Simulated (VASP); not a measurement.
# NbP2 (Fd-3m) in VASP: single point with r2SCAN

Aim: the single point of NbP2 with r2SCAN.

Program: VASP 6.6.1. These are calculated values, not measurements. Logs are shortened: lines on timing, memory, paths and dates and some standing lists are left out, and cuts for length are marked.

### Step 1. The cell of the first run

The structure is cubic, space group Fd-3m (No. 227). The conventional cell has a = 7.313 Å, b = 7.313 Å, c = 7.313 Å, α = 90.00°, β = 90.00°, γ = 90.00°. Within 4.0 Å of Nb (site symmetry -43m) lie 12 P at 3.03 Å and 4 Nb at 3.17 Å. P (site symmetry -3m) has 6 P at 2.59 Å and 6 Nb at 3.03 Å within 3.4 Å.

### Step 2. Single point, r2SCAN

POSCAR reads:

```
NbP2
1.0
    0.0000000000      3.6562883452      3.6562883452
    3.6562883452      0.0000000000      3.6562883452
    3.6562883452      3.6562883452      0.0000000000
Nb P
2 4
Direct
    0.0000000000      0.0000000000      0.0000000000
    0.2500000000      0.2500000000      0.2500000000
    0.6250000000      0.6250000000      0.6250000000
    0.1250000000      0.6250000000      0.6250000000
    0.6250000000      0.6250000000      0.1250000000
    0.6250000000      0.1250000000      0.6250000000
```

INCAR.step1 reads:

```
PREC = Accurate
ENCUT = 550
ISMEAR = 0
SIGMA = 0.1
LREAL = False
LASPH = True
NELM = 120
NBANDS = 32
GGA = PE
ALGO = Normal
EDIFF = 1E-5
LWAVE = True
LCHARG = False
GGA_COMPAT = False
```

INCAR.step2 reads:

```
PREC = Accurate
ENCUT = 550
EDIFF = 1E-6
ISMEAR = 0
SIGMA = 0.1
LREAL = False
LASPH = True
NELM = 120
ALGO = Normal
ISIF = 2
LWAVE = False
LCHARG = False
METAGGA = R2SCAN
LMIXTAU = True
NBANDS = 32
ISTART = 1
GGA_COMPAT = False
```

KPOINTS reads:

```
regular mesh
0
Gamma
  4 4 4
```

Potentials or basis: VASP PAW PBE potentials, release 64 (Nb_sv, P).

On the command line:

```
cat potpaw_PBE.64/Nb_sv/POTCAR potpaw_PBE.64/P/POTCAR > POTCAR
cp INCAR.step1 INCAR
mpirun -np 1 vasp_std > vasp.out
cp INCAR.step2 INCAR
mpirun -np 1 vasp_std > vasp.out
```

OUTCAR:

```text
PREC = Accurate
   ENCUT = 550
   EDIFF = 1E-6
   ISMEAR = 0
   LREAL = False
   LASPH = True
   NELM = 120
   ISIF = 2
   METAGGA = R2SCAN
   ISTART = 1

 ion  position               nearest neighbor table
   1  0.000  0.000  0.000-
   2  0.250  0.250  0.250-
   3  0.625  0.625  0.625-   4 2.59   5 2.59   6 2.59   5 2.59   6 2.59   4 2.59
   4  0.125  0.625  0.625-   3 2.59   5 2.59   6 2.59   3 2.59   5 2.59   6 2.59
   5  0.625  0.625  0.125-   3 2.59   3 2.59   4 2.59   6 2.59   6 2.59   4 2.59
   6  0.625  0.125  0.625-   3 2.59   5 2.59   3 2.59   4 2.59   5 2.59   4 2.59

  LATTYP: Found a face centered cubic cell.
 ALAT       =     7.3125766904

  Lattice vectors:

 A1 = (   0.0000000000,   3.6562883452,   3.6562883452)
 A2 = (   3.6562883452,   0.0000000000,   3.6562883452)
 A3 = (   3.6562883452,   3.6562883452,   0.0000000000)

Analysis of symmetry for initial positions (statically):
=====================================================================
 Subroutine PRICEL returns:
 Original cell was already a primitive cell.

 Routine SETGRP: Setting up the symmetry group for a
 face centered cubic supercell.

 Subroutine GETGRP returns: Found 48 space group operations
 (whereof 24 operations were pure point group operations)
 out of a pool of 48 trial point group operations.

The static configuration has the point symmetry T_d .
 The point group associated with its full space group is O_h .

Analysis of symmetry for dynamics (positions and initial velocities):
=====================================================================
 Subroutine PRICEL returns:
 Original cell was already a primitive cell.

 Routine SETGRP: Setting up the symmetry group for a
 face centered cubic supercell.

 Subroutine GETGRP returns: Found 48 space group operations
 (whereof 24 operations were pure point group operations)
 out of a pool of 48 trial point group operations.

The dynamic configuration has the point symmetry T_d .
 The point group associated with its full space group is O_h .

 Subroutine INISYM returns: Found 48 space group operations
 (whereof 24 operations are pure point group operations),
 and found     1 'primitive' translations

----------------------------------------------------------------------------------------

                                     Primitive cell

  volume of cell :      97.7578

  direct lattice vectors                    reciprocal lattice vectors
     0.000000000  3.656288345  3.656288345    -0.136750703  0.136750703  0.136750703
     3.656288345  0.000000000  3.656288345     0.136750703 -0.136750703  0.136750703
     3.656288345  3.656288345  0.000000000     0.136750703  0.136750703 -0.136750703

  length of vectors
     5.170772566  5.170772566  5.170772566     0.236859165  0.236859165  0.236859165

  position of ions in fractional coordinates (direct lattice)
     0.000000000  0.000000000  0.000000000
     0.250000000  0.250000000  0.250000000
     0.625000000  0.625000000  0.625000000
     0.125000000  0.625000000  0.625000000
     0.625000000  0.625000000  0.125000000
     0.625000000  0.125000000  0.625000000

  ion indices of the primitive-cell ions
   primitive index   ion index
                 1           1
                 2           2
                 3           3
                 4           4
                 5           5
                 6           6

----------------------------------------------------------------------------------------

 KPOINTS: regular mesh

Automatic generation of k-mesh.
 Grid dimensions read from file:
 generate k-points for:    4    4    4

 Generating k-lattice:

  Cartesian coordinates                     Fractional coordinates (reciprocal lattice)
    -0.034187676  0.034187676  0.034187676     0.250000000  0.000000000  0.000000000
     0.034187676 -0.034187676  0.034187676     0.000000000  0.250000000  0.000000000
     0.034187676  0.034187676 -0.034187676     0.000000000  0.000000000  0.250000000

  Length of vectors
     0.059214791  0.059214791  0.059214791

  Shift w.r.t. Gamma in fractional coordinates (k-lattice)
     0.000000000  0.000000000  0.000000000

 Subroutine IBZKPT returns following result:
 ===========================================

 Found      8 irreducible k-points:

 Following reciprocal coordinates:
            Coordinates               Weight
  0.000000  0.000000  0.000000      1.000000
  0.250000  0.000000  0.000000      8.000000
  0.500000  0.000000  0.000000      4.000000
  0.250000  0.250000  0.000000      6.000000
  0.500000  0.250000  0.000000     24.000000
 -0.250000  0.250000  0.000000     12.000000
  0.500000  0.500000  0.000000      3.000000
 -0.250000  0.500000  0.250000      6.000000
   k-points           NKPTS =      8   k-points in BZ     NKDIM =      8   number of bands    NBANDS=     32
   number of dos      NEDOS =    301   number of ions     NIONS =      6
   total plane-waves  NPLWV =  64000
   dimension x,y,z NGX =    40 NGY =   40 NGZ =   40
   dimension x,y,z NGXF=    80 NGYF=   80 NGZF=   80
   ions per type =               2   4
   NGX,Y,Z   is equivalent  to a cutoff of  12.86, 12.86, 12.86 a.u.
   NGXF,Y,Z  is equivalent  to a cutoff of  25.72, 25.72, 25.72 a.u.
 SYSTEM =  unknown system
   PREC   = accura    normal or accurate (medium, high low for compatibility)
   ISTART =      1    job   : 0-new  1-cont  2-samecut
   ICHARG =      0    charge: 1-file 2-atom 10-const
   ISPIN  =      1    spin polarized calculation?
   LNONCOLLINEAR =      F non collinear calculations
   LSORBIT =      F    spin-orbit coupling
   LASPH  =      T    aspherical Exc in radial PAW
   ENCUT  =  550.0 eV  40.42 Ry    6.36 a.u.   9.89  9.89  9.89*2*pi/ulx,y,z
   NELM   =    120;   NELMIN=  2; NELMDL=  0     # of ELM steps
   EDIFF  = 0.1E-05   stopping-criterion for ELM
   LREAL  =      F    real-space projection
   EDIFFG = 0.1E-04   stopping-criterion for IOM
   NSW    =      0    number of steps for IOM
   IBRION =     -1    ionic relax: 0-MD 1-quasi-New 2-CG
   NFREE  =      0    steps in history (QN), initial steepest desc. (CG)
   ISIF   =      2    stress and relaxation
   ISYM   =      2    0-nonsym 1-usesym 2-fastsym
   POTIM  = 0.5000    time-step for ionic-motion
   TEBEG  =    0.0;   TEEND  =   0.0 temperature during run
   PSTRESS=    0.0 pullay stress
   NELECT =      46.0000    total number of electrons
   NUPDOWN=      -1.0000    fix difference up-down
   EMIN   =  10.00;   EMAX   =-10.00  energy-range for DOS
   EFERMI =   0.00;   METHOD = LEGACY
   ISMEAR =     0;   SIGMA  =   0.10  broadening in eV -4-tet -1-fermi 0-gaus
   EFERMI_NEDOS =   21; number of points for ismear=-14 and -15
   IALGO  =     38    algorithm
   IMIX   =      4    mixing-type and parameters
     AMIX     =   0.40;   BMIX     =  1.00
     AMIX_MAG =   1.60;   BMIX_MAG =  1.00
  volume/ion in A,a.u.               =      16.29       109.95
  Fermi-wavevector in a.u.,A,eV,Ry     =   1.273338  2.406260 22.060343  1.621389
  Thomas-Fermi vector in A             =   2.406167
   LORBIT       =      0    0 simple, 1 ext, 2 COOP (PROOUT), +10 PAW based schemes
   METAGGA = R2SCAN    functional components
   LHFCALC =     F    Hartree Fock is set to
   AEXX    =    0.0000 exact exchange contribution
   IVDW    =     0    specifies the selected vdW correction
   LEPSILON=     F    determine dielectric tensor
   LRPA    =     F    only Hartree local field effects (RPA)
 non-spin polarized calculation
 Gauss-broadening in eV      SIGMA  =   0.10
  energy-cutoff  :      550.00
  volume of cell :       97.76
 maximum number of plane-waves:      2884
   NGX = 19   NGY = 19   NGZ = 19

 number of electron      46.0000001 magnetization

 Free energy of the ion-electron system (eV)
  ---------------------------------------------------
  ext. energy  EPLUGINS =         0.00000000
  ---------------------------------------------------
  free energy    TOTEN  =       -82.54502421 eV

  energy without entropy =      -82.52207126  energy(sigma->0) =      -82.53354774

 E-fermi :  10.6198     XC(G=0): -12.5169

 val. band max:       10.5435449135   @ k =  -0.2500   0.2500   0.0000
 cond. band min:      10.6286483178   @ k =   0.5000   0.0000   0.0000
 fundamental gap:      0.0851034044
 Fermi energy:        10.6198022782

 k-point     1 :       0.0000    0.0000    0.0000
  band No.  band energies     occupation
      1     -46.9733      2.00000
      2     -46.9045      2.00000
      3     -22.3696      2.00000
      4     -22.3696      2.00000
      5     -22.3696      2.00000
      6     -22.1706      2.00000
[... 24 lines left out ...]
     31      13.7260      0.00000
     32      13.7261      0.00000

 k-point     2 :       0.2500    0.0000    0.0000
  band No.  band energies     occupation
      1     -46.9661      2.00000
      2     -46.9117      2.00000
      3     -22.3815      2.00000
      4     -22.3815      2.00000
      5     -22.3694      2.00000
      6     -22.1752      2.00000
[... 24 lines left out ...]
     31      13.5450      0.00000
     32      13.6083      0.00000

 k-point     3 :       0.5000    0.0000    0.0000
  band No.  band energies     occupation
      1     -46.9561      2.00000
      2     -46.9217      2.00000
      3     -22.3923      2.00000
      4     -22.3923      2.00000
      5     -22.3705      2.00000
      6     -22.1784      2.00000
[... 24 lines left out ...]
     31      13.3228      0.00000
     32      13.3228      0.00000

 k-point     4 :       0.2500    0.2500    0.0000
  band No.  band energies     occupation
      1     -46.9632      2.00000
      2     -46.9146      2.00000
      3     -22.3947      2.00000
      4     -22.3947      2.00000
      5     -22.3421      2.00000
      6     -22.2027      2.00000
[... 24 lines left out ...]
     31      13.8448      0.00000
     32      13.8448      0.00000

 k-point     5 :       0.5000    0.2500    0.0000
  band No.  band energies     occupation
      1     -46.9510      2.00000
      2     -46.9267      2.00000
      3     -22.4146      2.00000
      4     -22.4045      2.00000
      5     -22.3210      2.00000
      6     -22.2250      2.00000
[... 24 lines left out ...]
     31      13.4305      0.00000
     32      13.5903      0.00000

 k-point     6 :      -0.2500    0.2500    0.0000
  band No.  band energies     occupation
      1     -46.9561      2.00000
      2     -46.9217      2.00000
      3     -22.4123      2.00000
      4     -22.3923      2.00000
      5     -22.3392      2.00000
      6     -22.2056      2.00000
[... 24 lines left out ...]
     31      13.1366      0.00000
     32      13.3946      0.00000

 k-point     7 :       0.5000    0.5000    0.0000
  band No.  band energies     occupation
      1     -46.9389      2.00000
      2     -46.9389      2.00000
      3     -22.4158      2.00000
      4     -22.4158      2.00000
      5     -22.2746      2.00000
      6     -22.2746      2.00000
[... 24 lines left out ...]
     31      13.6172      0.00000
     32      13.6172      0.00000

 k-point     8 :      -0.2500    0.5000    0.2500
  band No.  band energies     occupation
      1     -46.9389      2.00000
      2     -46.9389      2.00000
      3     -22.4171      2.00000
      4     -22.4171      2.00000
      5     -22.2727      2.00000
      6     -22.2727      2.00000
[... 24 lines left out ...]
     31      13.7515      0.00000
     32      13.7515      0.00000

------------------------ aborting loop because EDIFF is reached ----------------------------------------

  FORCE on cell =-STRESS in cart. coord.  units (eV):
  Direction    XX          YY          ZZ          XY          YZ          ZX
  --------------------------------------------------------------------------------------
  -------------------------------------------------------------------------------------
  Total       -7.9416802     -7.9416802     -7.9416802      0.0000000     -0.0000000     -0.0000000
  in kB     -130.1582391   -130.1582391   -130.1582391      0.0000000     -0.0000000     -0.0000000
  external PRESSURE =    -130.1582391 kB  Pullay stress =       0.0000000 kB

 VOLUME and BASIS-vectors are now :
 -----------------------------------------------------------------------------
  energy-cutoff  :      550.00
  volume of cell :       97.76
      direct lattice vectors                 reciprocal lattice vectors
     0.000000000  3.656288345  3.656288345    -0.136750703  0.136750703  0.136750703
     3.656288345  0.000000000  3.656288345     0.136750703 -0.136750703  0.136750703
     3.656288345  3.656288345  0.000000000     0.136750703  0.136750703 -0.136750703

 POSITION                                       TOTAL-FORCE (eV/Angst)
 -----------------------------------------------------------------------------------
      0.00000      0.00000      0.00000         0.000000      0.000000      0.000000
      1.82814      1.82814      1.82814        -0.000000     -0.000000     -0.000000
      4.57036      4.57036      4.57036        -0.000000      0.000000     -0.000000
      4.57036      2.74222      2.74222        -0.000000      0.000000     -0.000000
      2.74222      2.74222      4.57036        -0.000000      0.000000     -0.000000
      2.74222      4.57036      2.74222        -0.000000      0.000000     -0.000000
 -----------------------------------------------------------------------------------
    total drift:                               -0.000000     -0.000000      0.000000

  FREE ENERGIE OF THE ION-ELECTRON SYSTEM (eV)
  ---------------------------------------------------
  free  energy   TOTEN  =       -82.5450242086 eV

  energy  without entropy=      -82.5220712641  energy(sigma->0) =      -82.53354774
```

It took 2.9 min on 1 thread of Intel Xeon 8481C, shared host; peak memory 0.26 GiB.

What came out:

| Quantity | Value |
| --- | --- |
| Free energy | -82.5450 eV |
| Pressure | -13.0 GPa |
| Band gap on the k mesh | zero (bands 23 and 24 overlap by 2.37 eV) |

Levels at points of the mesh, in eV from the Fermi level:
| k point | band 21 | band 22 | band 23 | band 24 | band 25 | band 26 |
| --- | --- | --- | --- | --- | --- | --- |
| (0.00, 0.00, 0.00) | -0.66 | -0.66 | 1.35 | 1.35 | 2.52 | 2.52 |
| (0.50, 0.00, 0.00) | -1.98 | -1.57 | 0.01 | 0.01 | 0.48 | 0.99 |
| (0.50, 0.50, 0.00) | -2.20 | -2.20 | -1.01 | -1.01 | 1.10 | 1.10 |

Caveat: the k points lie up to 0.37 Å⁻¹ apart, too coarse for converged energies and pressures of a metal; the PAW data sets were made with another functional, which shifts forces and pressure a little.

The gap in the log of VASP goes by the Fermi energy; the results here count the filled bands.